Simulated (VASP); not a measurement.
# HgTe (Cmcm) in VASP: further runs, part 2 of 2

VASP 6.6.1. The steps go on from the part before.

## Step 3: Single point, PBE (atoms displaced along a vibrational mode)

Input file INCAR:

```
SYSTEM = HgTe
ALGO = Normal ; EDIFF = 1E-6
ENCUT = 500 ; GGA = PE
GGA_COMPAT = .False. ; ISIF = 2
ISMEAR = 0 ; LASPH = .True.
LCHARG = .True. ; LELF = .True.
LREAL = .False. ; LVHAR = .True.
LWAVE = .False. ; NBANDS = 26
NELM = 120 ; PREC = Accurate
SIGMA = 0.15
```

Input file KPOINTS:

```
k-points
0
Gamma
  10 10 8
  0 0 0
```

Input file POSCAR:

```
HgTe
1.0
    2.9664296356     -3.4783880534      0.0000000000
    2.9664296356      3.4783880534      0.0000000000
    0.0000000000      0.0000000000      5.8781767382
Hg Te
2 2
Direct
    0.3175700514      0.6824299486      0.7500000000
    0.6824299486      0.3175700514      0.2500000000
    0.7621936442      0.2378063558      0.7500000000
    0.2378063558      0.7621936442      0.2500000000
```

Potentials or basis: VASP PAW PBE potentials, release 64 (Hg, Te).

The run is started by

```bash
$ cat potpaw_PBE.64/Hg/POTCAR potpaw_PBE.64/Te/POTCAR > POTCAR
$ mpirun -np 1 vasp_std > vasp.out
```

Wall time 7.9 min (1 thread of Oxide Virtual Turin-like, shared host); peak memory 0.49 GiB.

Results (log left out):

- Free energy: -6.6415 eV
- Pressure: 0.3 GPa
- Largest force: 0.051 eV/Å
- Band gap on the k mesh: zero (bands 18 and 19 overlap by 2.25 eV)

Forces on the atoms (eV/Å):
```
Hg   0.000 -0.051  0.000
Hg   0.000  0.051  0.000
Te   0.000 -0.033  0.000
Te   0.000  0.033  0.000
```

Stress tensor (GPa, compression positive):
```
 0.25  0.00  0.00
 0.00 -0.18  0.00
 0.00  0.00  0.79
```

Levels at points of the mesh, in eV from the Fermi level:
```csv
k point,band 16,band 17,band 18,band 19,band 20,band 21
"(0.00, 0.00, 0.00)",-2.05,-0.84,-0.66,-0.52,-0.11,4.31
"(0.50, 0.00, 0.00)",-2.00,-0.73,-0.51,1.54,2.53,3.53
"(0.50, 0.50, 0.00)",-2.19,-1.97,-1.73,-1.70,-1.09,4.11
"(0.00, 0.00, 0.50)",-1.76,-0.87,-0.87,1.58,1.58,5.01
"(0.50, 0.00, 0.50)",-0.65,0.55,0.55,2.22,2.22,3.82
"(0.50, 0.50, 0.50)",-2.84,-2.65,-2.65,2.28,2.28,5.33
```

Caveat: the cell differs from its parent crystal (atoms displaced along a vibrational mode); spin-orbit coupling is left out, which moves the levels of the heavy elements.

## Step 4: Single point, PBE (atoms displaced along a vibrational mode)

Input file INCAR:

```
  ALGO = Normal
  EDIFF = 1E-6
  ENCUT = 500
  GGA = PE
  GGA_COMPAT = F
  ISIF = 2
  ISMEAR = 0
  LASPH = T
  LCHARG = T
  LELF = T
  LREAL = F
  LVHAR = T
  LWAVE = F
  NBANDS = 26
  NELM = 120
  PREC = Accurate
  SIGMA = 0.15
```

Input file KPOINTS:

```
k-points
0
Gamma
  10 10 8
```

Input file POSCAR:

```
HgTe
1.0
    2.9664296356     -3.4783880534      0.0000000000
    2.9664296356      3.4783880534      0.0000000000
    0.0000000000      0.0000000000      5.8781767382
Hg Te
2 2
Direct
    0.2744466282      0.7255533718      0.7500000000
    0.7255533718      0.2744466282      0.2500000000
    0.7365110415      0.2634889585      0.7500000000
    0.2634889585      0.7365110415      0.2500000000
```

The run is started by

```bash
$ cat potpaw_PBE.64/Hg/POTCAR potpaw_PBE.64/Te/POTCAR > POTCAR
$ mpirun -np 1 vasp_std > vasp.out
```

It took 6.2 min on 1 thread of Oxide Virtual Turin-like, shared host; peak memory 0.49 GiB.

The run converged. Its results:

```
Free energy            : -6.5770 eV
Pressure               : 0.7 GPa
Largest force          : 0.076 eV/Å
Band gap on the k mesh : zero (bands 18 and 19 overlap by 2.36 eV)
```

Forces in eV/Å, atoms in the order of the input:
```
Hg   0.000 -0.056  0.000
Hg   0.000  0.056  0.000
Te   0.000 -0.076  0.000
Te   0.000  0.076  0.000
```

Stress tensor (GPa, compression positive):
```
 0.62  0.00  0.00
 0.00 -0.86  0.00
 0.00  0.00  2.23
```

Levels at points of the mesh, in eV from the Fermi level:
```tsv
k point	band 15	band 16	band 17	band 18	band 19	band 20	band 21	band 22
(0.00, 0.00, 0.00)	-2.81	-1.51	-0.95	-0.90	-0.82	-0.15	4.65	5.91
(0.50, 0.00, 0.00)	-2.62	-2.24	-0.88	-0.23	1.61	2.35	3.87	4.02
(0.50, 0.50, 0.00)	-2.86	-2.53	-2.33	-1.83	-1.67	-0.94	4.92	5.50
(0.00, 0.00, 0.50)	-1.80	-1.80	-0.66	-0.66	1.78	1.78	5.38	5.38
(0.50, 0.00, 0.50)	-0.35	-0.35	0.68	0.68	2.59	2.59	3.83	3.83
(0.50, 0.50, 0.50)	-2.82	-2.82	-2.40	-2.40	2.47	2.47	5.21	5.21
```

Caveat: the cell differs from its parent crystal (atoms displaced along a vibrational mode); spin-orbit coupling is left out, which moves the levels of the heavy elements.

## Step 5: Single point, PBE (atoms displaced along a vibrational mode)

Input file INCAR:

```
ALGO     = Normal         # electronic algorithm
EDIFF    = 1E-6           # SCF threshold, eV
ENCUT    = 500            # plane-wave cutoff, eV
GGA      = PE             # functional
GGA_COMPAT= F            
ISIF     = 2              # what is computed and relaxed
ISMEAR   = 0              # smearing method
LASPH    = T              # aspherical terms in the spheres
LCHARG   = F              # write CHGCAR
LREAL    = F              # projectors in reciprocal space
LWAVE    = F              # write WAVECAR
NBANDS   = 26             # bands
NELM     = 120            # most SCF steps
PREC     = Accurate       # precision mode
SIGMA    = 0.15           # smearing width, eV
```

KPOINTS is that of step 4.

Input file POSCAR:

```
HgTe
1.0
    2.9664296356     -3.4783880534      0.0000000000
    2.9664296356      3.4783880534      0.0000000000
    0.0000000000      0.0000000000      5.8781767382
Hg Te
2 2
Direct
    0.3750679490      0.6249320510      0.7500000000
    0.6249320510      0.3750679490      0.2500000000
    0.7964371145      0.2035628855      0.7500000000
    0.2035628855      0.7964371145      0.2500000000
```

Potentials or basis: VASP PAW PBE potentials, release 64 (Hg, Te).

The run is started by

```bash
$ cat potpaw_PBE.64/Hg/POTCAR potpaw_PBE.64/Te/POTCAR > POTCAR
$ mpirun -np 1 vasp_std > vasp.out
```

OUTCAR:

```text
EDIFF = 1E-6
   ENCUT = 500
   GGA = PE
   ISIF = 2
   ISMEAR = 0
   LASPH = T
   LREAL = F
   NELM = 120
   PREC = Accurate

 ion  position               nearest neighbor table
   1  0.375  0.625  0.750-   3 2.93   3 3.02   3 3.02   4 3.17   4 3.17   2 3.41   2 3.41
   2  0.625  0.375  0.250-   4 2.93   4 3.02   4 3.02   3 3.17   3 3.17   1 3.41   1 3.41
   3  0.796  0.204  0.750-   1 2.93   1 3.02   1 3.02   2 3.17   2 3.17
   4  0.204  0.796  0.250-   2 2.93   2 3.02   2 3.02   1 3.17   1 3.17

[... 900 lines left out ...]
  Direction    XX          YY          ZZ          XY          YZ          ZX
  --------------------------------------------------------------------------------------
  -------------------------------------------------------------------------------------
  Total       -0.5063297      0.3241701     -0.8689610      0.0000000      0.0000000      0.0000000
  in kB       -6.6874298      4.2815280    -11.4769416      0.0000000      0.0000000      0.0000000
  external PRESSURE =      -4.6276145 kB  Pullay stress =       0.0000000 kB

 VOLUME and BASIS-vectors are now :
 -----------------------------------------------------------------------------
  energy-cutoff  :      500.00
  volume of cell :      121.31
      direct lattice vectors                 reciprocal lattice vectors
     2.966429636 -3.478388053  0.000000000     0.168552793 -0.143744744  0.000000000
     2.966429636  3.478388053  0.000000000     0.168552793  0.143744744  0.000000000
     0.000000000  0.000000000  5.878176738     0.000000000  0.000000000  0.170120778

 POSITION                                       TOTAL-FORCE (eV/Angst)
 -----------------------------------------------------------------------------------
      2.96643      0.86912      4.40863         0.000000      0.256044     -0.000000
      2.96643     -0.86912      1.46954         0.000000     -0.256044      0.000000
      2.96643     -2.06225      4.40863         0.000000     -0.004954      0.000000
      2.96643      2.06225      1.46954         0.000000      0.004954      0.000000
 -----------------------------------------------------------------------------------
    total drift:                               -0.000000     -0.000000      0.000000

  FREE ENERGIE OF THE ION-ELECTRON SYSTEM (eV)
  ---------------------------------------------------
  free  energy   TOTEN  =        -6.5748692385 eV

  energy  without entropy=       -6.5545328102  energy(sigma->0) =       -6.56470102
```

stdout:

```text
POSCAR found type information on POSCAR HgTe
 POSCAR found :  2 types and       4 ions
 scaLAPACK will be used
 LDA part: xc-table for (Slater+PW92), standard interpolation
 POSCAR, INCAR and KPOINTS ok, starting setup
 FFT: planning ... GRIDC
 FFT: planning ... GRID_SOFT
 FFT: planning ... GRID
 WAVECAR not read
 entering main loop
```

Run time: 4.1 min. Hardware: 1 thread of Oxide Virtual Turin-like, shared host; peak memory 0.49 GiB.

Results:

| Item | Value |
| --- | --- |
| Free energy | -6.5749 eV |
| Pressure | -0.5 GPa |
| Largest force | 0.256 eV/Å |
| Band gap on the k mesh | zero (bands 18 and 19 overlap by 1.81 eV) |

Forces on the atoms (eV/Å):
```
Hg   0.000  0.256  0.000
Hg   0.000 -0.256  0.000
Te   0.000 -0.005  0.000
Te   0.000  0.005  0.000
```

Levels at points of the mesh, in eV from the Fermi level:
```tsv
k point	band 16	band 17	band 18	band 19	band 20	band 21
(0.00, 0.00, 0.00)	-2.09	-1.04	-0.28	-0.10	0.07	4.05
(0.50, 0.00, 0.00)	-1.61	-1.01	-0.40	1.63	2.60	3.05
(0.50, 0.50, 0.00)	-1.73	-1.52	-1.50	-1.33	-1.22	2.55
(0.00, 0.00, 0.50)	-1.62	-1.31	-1.31	1.20	1.20	4.81
(0.50, 0.00, 0.50)	-1.02	0.05	0.05	1.89	1.89	4.01
(0.50, 0.50, 0.50)	-3.01	-2.86	-2.86	1.81	1.81	5.67
```

Caveat: the cell differs from its parent crystal (atoms displaced along a vibrational mode); spin-orbit coupling is left out, which moves the levels of the heavy elements.

## Step 6: The runs side by side

| cell | gap on the mesh (eV) | pressure (GPa) | largest force (eV/Å) |
| --- | --- | --- | --- |
| as given, atomic positions A | none | -0.3 | 0.16 |
| as given, atomic positions B | none | 0.3 | 0.05 |
| as given, atomic positions C | none | 0.7 | 0.08 |
| as given, atomic positions D | none | -0.5 | 0.26 |

Alike in all rows: task single point; level PBE; potentials or basis VASP PAW PBE potentials, release 64 (Hg, Te); no spin polarisation; k mesh 10 × 10 × 8; cutoff (eV) 500; smearing gaussian 0.15 eV.

Caveats: spin-orbit coupling is left out, which moves the levels of the heavy elements.

Absolute energies hang on the potentials; compare differences alone.
